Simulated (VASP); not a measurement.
Set up this calculation in VASP 6.6.1, as the native input.

| Item | Value |
| --- | --- |
| Task | single point |
| Functional | BLYP |
| Potentials or basis | VASP PAW PBE potentials, release 64 (Se) |
| Cutoff | 500 eV |
| k mesh | 9 × 9 × 9 |
| Occupations | fermi-dirac, width 0.1 eV |
| Spin | no spin polarisation |
| Dipole correction | no |
| Further INCAR settings | ALGO = Normal; EDIFF = 1e-06; NBANDS = 16 |

The structure of Se lies in POSCAR:

```
Se
1.0
    4.8728131533      0.0000000000      0.0000000000
   -2.4364065766      4.2199799786      0.0000000000
    0.0000000000      0.0000000000      3.8769930742
Se
3
Direct
    1.0000000000      1.0000000000      0.0000000000
    0.3333333333      0.6666666667      0.5000000000
    0.6666666667      0.3333333333      0.5000000000
```

This isn't the form of Se at room conditions, which is trigonal, of chains.

The input as run:

INCAR

```
AGGAC    = 1.0          
AGGAX    = 1.0          
ALDAC    = 0.0          
ALDAX    = 1.0          
ALGO     = Normal         # electronic algorithm
EDIFF    = 1E-6           # SCF threshold, eV
ENCUT    = 500            # plane-wave cutoff, eV
GGA      = B5             # functional
GGA_COMPAT= F            
ISIF     = 2              # what is computed and relaxed
ISMEAR   = -1             # smearing method
LASPH    = T              # aspherical terms in the spheres
LCHARG   = T              # write CHGCAR
LELF     = T              # ELF
LREAL    = F              # projectors in reciprocal space
LVHAR    = T            
LWAVE    = F              # write WAVECAR
NBANDS   = 16             # bands
NELM     = 120            # most SCF steps
PREC     = Accurate       # precision mode
SIGMA    = 0.1            # smearing width, eV
```

KPOINTS

```
k-points
0
Gamma
  9 9 9
```

Potentials or basis: VASP PAW PBE potentials, release 64 (Se).

Command:

```bash
$ cat potpaw_PBE.64/Se/POTCAR > POTCAR
$ mpirun -np 1 vasp_std > vasp.out
```

It gave:

- Pressure: -2.9 GPa
- Band gap on the k mesh: zero (bands 9 and 10 overlap by 1.46 eV)

Caveat: the PAW data sets were made with another functional, which shifts forces and pressure a little.

Wall time 90 s on 1 thread of Intel Xeon 8481C, on a shared host, peak memory 0.2 GiB.
